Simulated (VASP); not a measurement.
# HfTiTe2S2: single point with PBE+D3(BJ)

System: HfTiTe2S2, a slab with vacuum.

```
Ti Te Hf S
1.0
     3.65272    0.00000    0.00000
    -1.82636    3.16335    0.00000
     0.00000    0.00000   23.99473
Ti Te Hf S
1 2 1 2
Direct
  0.00000 0.00000 0.26222
  0.33333 0.66667 0.33690
  0.33333 0.66667 0.18754
  0.00000 0.00000 0.54926
  0.33333 0.66667 0.60991
  0.66667 0.33333 0.48860
```

This cell differs from its parent crystal: layers slid over each other.

```yaml
Program: VASP 6.6.1
Task: single point
Functional: PBE
Dispersion: D3(BJ)
Potentials_or_basis: VASP PAW PBE potentials, release 64 (Ti_sv, Te, Hf_pv, S)
Cutoff: 400 eV
k_mesh: 9 × 9 × 1
Occupations: gaussian, width 0.05 eV
Spin: no spin polarisation
Dipole_correction: yes
Further_INCAR_settings: ALGO = Normal; EDIFF = 1e-06; NBANDS = 32; NELMDL = -8
```

```yaml
Largest_force: 0.257 eV/Å
Band_gap_on_the_k_mesh: zero (bands 23 and 24 overlap by 0.01 eV)
Dispersion_energy_per_atom: -0.334 eV
```

Forces on the atoms (eV/Å):
```
Ti   0.000  0.000  0.067
Te   0.000  0.000  0.229
Te   0.000  0.000 -0.154
Hf   0.000  0.000 -0.027
S    0.000  0.000 -0.257
S    0.000  0.000  0.142
```

Levels at points of the mesh, in eV from the Fermi level:
| k point | band 21 | band 22 | band 23 | band 24 | band 25 | band 26 |
| --- | --- | --- | --- | --- | --- | --- |
| (0.00, 0.00, 0.00) | -0.71 | 0.03 | 0.03 | 0.75 | 0.97 | 0.97 |

Wall time 8.6 min on 1 thread of Intel Xeon 8259CL, with other jobs on the host, peak memory 0.34 GiB.

Caveat: the cell differs from its parent crystal (layers slid over each other); spin-orbit coupling is left out, which moves the levels of the heavy elements.
